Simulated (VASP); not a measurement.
Input of a VASP 6.6.1 run:

Contents of INCAR:

```
PREC = Accurate ; ENCUT = 520
EDIFF = 1E-8 ; ISMEAR = -1
SIGMA = 0.05 ; LREAL = False
LASPH = True ; NELM = 200
ALGO = Normal ; ISIF = 2
LWAVE = False ; LCHARG = False
ISPIN = 2 ; MAGMOM = 2 0
LORBIT = 11 ; LMAXMIX = 4
GGA = PE ; LEFG = True
NBANDS = 23 ; GGA_COMPAT = False
```

KPOINTS

```
Automatic mesh
0
Gamma
  13 13 13
```

Contents of POSCAR:

```
CoBi
1.0
   -0.0540066779      2.6733305565      2.6733305565
    2.6733305565     -0.0540066779      2.6733305565
    2.6733305565      2.6733305565     -0.0540066779
Co Bi
1 1
Direct
    0.0000000000      0.0000000000      0.0000000000
    0.5000000000      0.5000000000      0.5000000000
```

Potentials or basis: VASP PAW PBE potentials, release 64 (Co, Bi_d).

Launch:

```console
$ cat potpaw_PBE.64/Co/POTCAR potpaw_PBE.64/Bi_d/POTCAR > POTCAR
$ mpirun -np 1 vasp_std > vasp.out
```

Q: Predict the site moments.

A: Co +0.59; Bi -0.03 μB.

Q: What does it give for the pressure?

A: 0.0 GPa.

Q: What does it give for the net moment?

A: 0.54 μB per cell.

Stress tensor (GPa, compression positive):
```
-0.04  0.20  0.20
 0.20 -0.04  0.20
 0.20  0.20 -0.04
```

Caveat: the cell differs from its parent crystal (equal xy, yz and zx shear strains of -2 %); without QUAD_EFG the Cq values of the log hold for a quadrupole moment of 1 mb, not for the nuclei.

Time and hardware: the VASP run behind this (2 atoms in its input) took 8.7 min (wall time) on one MPI rank of Intel Xeon Platinum 8259CL (Skylake/Cascade Lake). The host was shared with other jobs, which can slow a run.
